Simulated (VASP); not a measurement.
Wanted: the native input for a VASP 6.6.1 run.

```
Task                   : single point
Functional             : PBE
Dispersion             : D3(BJ)
Potentials or basis    : VASP PAW PBE potentials, release 64 (Mo_sv, S)
Cutoff                 : 500 eV
k mesh                 : 15 × 15 × 4
Occupations            : gaussian, width 0.02 eV
Spin                   : no spin polarisation
Dipole correction      : no
Further INCAR settings : ALGO = Normal; EDIFF = 1e-06; NBANDS = 35
```

The structure of MoS2 lies in POSCAR:

```
MoS2
1.0
    3.1492952823      0.0000000000      0.0000000000
   -1.5746476412      2.7273697185      0.0000000000
    0.0000000000      0.0000000000     12.0890915736
Mo S
2 4
Direct
    0.3333333333      0.6666666667      0.2500000000
    0.6666666667      0.3333333333      0.7500000000
    0.3333333333      0.6666666667      0.6204762356
    0.6666666667      0.3333333333      0.1204762356
    0.3333333333      0.6666666667      0.8795237644
    0.6666666667      0.3333333333      0.3795237644
```

These files were run (other wordings do the same):

INCAR

```
SYSTEM = MoS2
PREC = Accurate
ENCUT = 500
EDIFF = 1E-6
ISMEAR = 0
SIGMA = 0.02
LREAL = .FALSE.
LASPH = .TRUE.
NELM = 120
ALGO = Normal
ISIF = 2
LWAVE = .FALSE.
LCHARG = .FALSE.
GGA = PE
IVDW = 12
NBANDS = 35
GGA_COMPAT = .FALSE.
```

KPOINTS

```
regular mesh
0
G
  15 15 4
  0 0 0
```

Potentials or basis: VASP PAW PBE potentials, release 64 (Mo_sv, S).

The run is started by

```sh
$ cat potpaw_PBE.64/Mo_sv/POTCAR potpaw_PBE.64/S/POTCAR > POTCAR
$ mpirun -np 1 vasp_std > vasp.out
```

Results of the run:

| Item | Value |
| --- | --- |
| Pressure | -0.1 GPa |
| Largest force | 0.013 eV/Å |
| Band gap on the k mesh | 0.83 eV (least direct gap 1.70 eV) |
| Dispersion energy per atom | -0.438 eV |

It took 3 min on 1 thread of Oxide Virtual Turin-like Processor, with other jobs on the host, peak memory 0.33 GiB.
